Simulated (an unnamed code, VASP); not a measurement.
## Ga5N in VASP and in the unnamed code

File INCAR:

```
SYSTEM = Ga5N
PREC = Accurate
ENCUT = 520
EDIFF = 1E-6
ISMEAR = 0
SIGMA = 0.1
LREAL = .False.
LASPH = .True.
NELM = 150
ALGO = Normal
ISIF = 2
LWAVE = .False.
LCHARG = .True.
ISPIN = 2
MAGMOM = 0 0 0 0 0 1
LORBIT = 11
GGA = PE
LELF = .True.
LVHAR = .True.
NBANDS = 48
```

Contents of KPOINTS:

```
Automatic mesh
0
Gamma
  6 6 4
  0 0 0
```

The input POSCAR:

```
Ga5N
1.0
    5.0265709700      0.0000000000      0.0000000000
   -2.5132854800      4.3531381500      0.0000000000
    0.0000000000      0.0000000000      4.6974708700
Ga N
5 1
Direct
    0.6647854400      0.6647854400      0.0000000000
    0.3333333300      0.6666666700      0.5000000000
    0.0000000000      0.3352145600      0.0000000000
    0.3352145600      0.0000000000      0.0000000000
    0.6666666700      0.3333333300      0.5000000000
    0.0000000000      0.0000000000      0.5000000000
```

Input for the unnamed code:

```yaml
crystal:
  lattice:
    - [5.02657097, 0.0, 0.0]
    - [-2.51328548, 4.35313815, 0.0]
    - [0.0, 0.0, 4.69747087]
  atoms:
    - { symbol: Ga, position: [0.66478544, 0.66478544, 0.0] }
    - { symbol: Ga, position: [0.33333333, 0.66666667, 0.5] }
    - { symbol: Ga, position: [0.0, 0.33521456, 0.0] }
    - { symbol: Ga, position: [0.33521456, 0.0, 0.0] }
    - { symbol: Ga, position: [0.66666667, 0.33333333, 0.5] }
    - { symbol: "N", position: [0.0, 0.0, 0.5], spin: 1.0 }
basis:
  ecutwfc: 420
kpoints:
  mp_grid: { grid: [6, 6, 4] }
hamiltonian:
  xc: pbe
scf:
  occupations: { method: gaussian, width: 0.1 }
  lower_state_search: "off"
output:
  forces: true
  stress: true
  eigenvalues: true
  populations: true
magnetization:
  spin_polarized: true
```

Change from the starting cell: species swapped into the MgPd5 type (P-62m, No. 189).

Alike in both runs: task single point; functional PBE; k mesh 6 × 6 × 4; occupations gaussian, width 0.1 eV; collinear spin.

```csv
,VASP,unnamed code
version,VASP 6.6.1,unnamed code
potentials or method,"VASP PAW PBE potentials, release 64 (Ga_d, N)","scalar-relativistic, plane waves, PAW"
plane-wave cutoff (eV),520,420
valence electrons in the cell,70,70
```

The unnamed code gave:

```
gap on the k mesh at the Fermi level (eV)                     : none
pressure (GPa)                                                : -2.0
traceless stress, the component that is largest in VASP (GPa) : 1.15
rms of the force components (eV/Å)                            : 0.322
net moment per atom (μB)                                      : 0.05
size of the moment on the site where the two differ most (μB) : 0.29
```

What did VASP give for the same quantities?

gap on the k mesh at the Fermi level (eV): none; pressure (GPa): -2.0; traceless stress, the component that is largest in VASP (GPa): 1.15; rms of the force components (eV/Å): 0.323; net moment per atom (μB): 0.05; size of the moment on the site where the two differ most (μB): 0.21.

Site moments also hang on the region over which each program counts them. Atom by atom the forces differ by 0.001 eV/Å (rms over components). A gap of «none» marks a metal or a gap that the smearing closes. With one functional, cell and mesh, what is left measures potentials, basis and numerics.

Run times:

- unnamed code: 65 s of wall time on 1 thread of an Intel Xeon at 2.5 GHz (Skylake/Cascade Lake), started by `dft run input.yaml --threads 1 --pin off --max-ram 2560MiB --backend cpu --events-out ev --progress --plain --runs-dir out`.

Each run was timed once on a host shared with other jobs, which can slow it. A run may also have computed things that aren't shown. The unnamed code was a development build.
